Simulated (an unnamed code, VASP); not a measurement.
BN in VASP and in the unnamed code

Contents of INCAR:

```
SYSTEM = BN
PREC = Accurate
ENCUT = 520
EDIFF = 1E-7
ISMEAR = 0
SIGMA = 0.02
LREAL = .False.
LASPH = .True.
NELM = 120
ALGO = Normal
ISIF = 2
LWAVE = .False.
LCHARG = .False.
GGA = PS
IBRION = 2
NSW = 60
EDIFFG = -0.002
GGA_COMPAT = .False.
NELMIN = 4
```

KPOINTS

```
regular mesh
0
Gamma
  9 9 6
  0 0 0
```

File POSCAR:

```
BN
1.0
    2.5392380114      0.0000000000      0.0000000000
   -1.2696190057      2.1990446241      0.0000000000
    0.0000000000      0.0000000000      4.2656941373
B N
2 2
Direct
    0.3333333333      0.6666666667     -0.0004270126
    0.6666666667      0.3333333333      0.4995729874
    0.3333333333      0.6666666667      0.3744270126
    0.6666666667      0.3333333333      0.8744270126
```

Input for the unnamed code:

```yaml
crystal:
  lattice:
    - [2.5392380114, 0.0, 0.0]
    - [-1.2696190057, 2.1990446241, 0.0]
    - [0.0, 0.0, 4.2656941373]
  atoms:
    - { symbol: B, position: [0.3333333333, 0.6666666667, -0.0004270126] }
    - { symbol: B, position: [0.6666666667, 0.3333333333, 0.4995729874] }
    - { symbol: "N", position: [0.3333333333, 0.6666666667, 0.3744270126] }
    - { symbol: "N", position: [0.6666666667, 0.3333333333, 0.8744270126] }
basis:
  ecutwfc: 420
kpoints:
  mp_grid: { grid: [9, 9, 6] }
hamiltonian:
  xc: pbesol
  pseudopotentials: { kind: paw, paw: { folder: soft_1 } }
scf:
  occupations: { method: gaussian, width: 0.02 }
output:
  forces: true
  stress: true
  eigenvalues: true
relax:
  adjacent_minimum: "off"
  f_tol: 0.002
  max_steps: 40
```

Change from the starting cell: strained cell.

Alike in both runs: task relaxation of the atoms; functional PBEsol; k mesh 9 × 9 × 6; occupations gaussian, width 0.02 eV; no spin polarisation.

```csv
,VASP,unnamed code
version,VASP 6.6.1,unnamed code
potentials or method,"VASP PAW PBE potentials, release 64 (B, N)","scalar-relativistic, plane waves, PAW"
plane-wave cutoff (eV),520,420
valence electrons in the cell,16,16
```

VASP gave:

```
gap on the k mesh at the Fermi level, each at its own relaxed structure (eV) : 4.91
```

Q: Estimate the unnamed code's values.

A: gap on the k mesh at the Fermi level, each at its own relaxed structure (eV): 4.93.

VASP's potentials were made for PBE, not for PBEsol, and the unnamed code warns of the same on its side. The unnamed code's warnings: stress scf threshold loose.

Run times:

- unnamed code: 1.9 s of wall time on 4 threads of an Intel Xeon Platinum 8259CL (Skylake/Cascade Lake), started by `dft run input.yaml --threads 4 --pin off --max-ram 10240MiB --backend cpu --events-out ev --progress --plain --runs-dir out`.

Each time is that of a single run on a host shared with other jobs, which can slow it. The unnamed code's time covers its whole relaxation, of 4 steps. The unnamed code was a development build.
